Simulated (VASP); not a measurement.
## ZnSe: single point with r2SCAN

ZnSe:

```
Zn Se
1.0
     2.77627    2.77627    0.00000
    -2.77627    2.77627    0.00000
     0.00000    2.77627    2.89755
Zn Se
1 1
Cartesian
  0.0000 0.0000 0.0000
  1.3881 4.1644 1.4488
```

This cell differs from its parent crystal: in-plane strain -0.02, then relaxed in part.

```yaml
Program: VASP 6.6.1
Task: single point
Functional: r2SCAN
Potentials_or_basis: VASP PAW PBE potentials, release 64 (Zn, Se)
Cutoff: 520 eV
k_mesh: 8 × 8 × 8
Occupations: gaussian, width 0.01 eV
Spin: no spin polarisation
```

The pressure is 1.3 GPa and the band gap on the k mesh is 1.88 eV.

Stress tensor (GPa, compression positive):
```
1.86 0.00 0.00
0.00 1.86 0.00
0.00 0.00 0.13
```

Levels at points of the mesh, in eV from the valence-band top:
```
           k point  band 7  band 8  band 9  band 10  band 11  band 12
(0.00, 0.00, 0.00)   -0.18    0.00    0.00     1.88     6.26     6.26
(0.50, 0.00, 0.00)   -5.48   -1.10   -0.83     3.00     6.66     6.99
(0.50, 0.50, 0.00)   -4.84   -2.47   -2.39     3.17     3.68    11.71
(0.00, 0.00, 0.50)   -5.10   -2.19   -2.19     3.39     4.10    11.30
```

It took 3.7 min on 1 thread of Intel(R) Xeon(R) Platinum 8259CL CPU @ 2.50GHz (Skylake/Cascade Lake) (shared host), peak memory 0.19 GiB.

Caveat: the cell differs from its parent crystal (in-plane strain -0.02, then relaxed in part); the PAW data sets were made with another functional, which shifts forces and pressure a little.
